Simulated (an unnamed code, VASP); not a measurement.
**Two plane-wave programs on AlN**

Contents of INCAR:

```
SYSTEM = AlN
  PREC = Accurate
  ENCUT = 520
  EDIFF = 1E-6
  ISMEAR = 0
  SIGMA = 0.05
  LREAL = .False.
  LASPH = .True.
  NELM = 100
  ALGO = Normal
  ISIF = 2
  LWAVE = .False.
  LCHARG = .True.
  GGA = PS
  LELF = .True.
  LVHAR = .True.
  NBANDS = 26
```

KPOINTS

```
Automatic mesh
0
Gamma
  8 8 8
  0 0 0
```

The input POSCAR:

```
AlN
1.0
   -3.1135599857      0.0000000000      0.0000000000
    0.0000000000      5.3928440876      0.0000000000
    1.5567799928     -2.6964220438     -4.9833504711
Al N
4 4
Direct
    1.0218545139      0.3349846150      0.9984874806
    0.5218545139      0.8349846150      0.9984874806
    0.2266329667      0.9135028657      0.4984874806
    0.7266329667      0.4135028657      0.4984874806
    0.7880573392      0.1467827695      0.6165147447
    0.2880573392      0.6467827695      0.6165147447
    0.0784574055      0.7197319752      0.1165147447
    0.5784574055      0.2197319752      0.1165147447
```

Input for the unnamed code:

```yaml
crystal:
  lattice:
    - [-3.1135599857, 0.0, 0.0]
    - [0.0, 5.3928440876, 0.0]
    - [1.5567799928, -2.6964220438, -4.9833504711]
  atoms:
    - { symbol: Al, position: [1.0218545139, 0.334984615, 0.9984874806] }
    - { symbol: Al, position: [0.5218545139, 0.834984615, 0.9984874806] }
    - { symbol: Al, position: [0.2266329667, 0.9135028657, 0.4984874806] }
    - { symbol: Al, position: [0.7266329667, 0.4135028657, 0.4984874806] }
    - { symbol: "N", position: [0.7880573392, 0.1467827695, 0.6165147447] }
    - { symbol: "N", position: [0.2880573392, 0.6467827695, 0.6165147447] }
    - { symbol: "N", position: [0.0784574055, 0.7197319752, 0.1165147447] }
    - { symbol: "N", position: [0.5784574055, 0.2197319752, 0.1165147447] }
basis:
  ecutwfc: 520.0
kpoints:
  mp_grid: { grid: [8, 8, 8] }
hamiltonian:
  xc: pbesol
  pseudopotentials: { kind: paw, paw: { folder: soft_1 } }
scf:
  occupations: { method: gaussian, width: 0.05 }
output:
  forces: true
  stress: true
  eigenvalues: true
```

Change from the starting cell: mode 4 frozen in at -0.070 Å and mode 15 at +0.028 Å (largest displacements).

Alike in both runs: task single point; functional PBEsol; k mesh 8 × 8 × 8; occupations gaussian, width 0.05 eV; no spin polarisation.

|  | VASP | unnamed code |
| --- | --- | --- |
| version | VASP 6.6.1 | unnamed code |
| potentials or method | VASP PAW PBE potentials, release 64 (Al, N) | scalar-relativistic, plane waves, PAW |
| plane-wave cutoff (eV) | 520 | 520 |
| valence electrons in the cell | 32 | 32 |

```tsv
	VASP	unnamed code	unnamed code less VASP
gap on the k mesh at the Fermi level (eV)	4.05	4.03	-0.015
least direct gap on the mesh (eV)	4.05	4.03	-0.015
pressure (GPa)	0.1	0.1	+0.04
traceless stress, the component that is largest in VASP (GPa)	3.58	3.53	-0.049
rms of the force components (eV/Å)	0.396	0.392	-0.0033
```

VASP's potentials were made for PBE, not for PBEsol, and the unnamed code warns of the same on its side. Atom by atom the forces differ by 0.003 eV/Å (rms over components).

Time and hardware:

- unnamed code: 15 s of wall time on 2 threads of an Arm Neoverse V1, started by `dft run input.yaml --threads 2 --pin off --max-ram 4096MiB --backend cpu --events-out ev --progress --plain --runs-dir out`.

Each run was timed once on a host shared with other jobs, which can slow it. A run may also have computed things that aren't shown. The unnamed code was a development build.
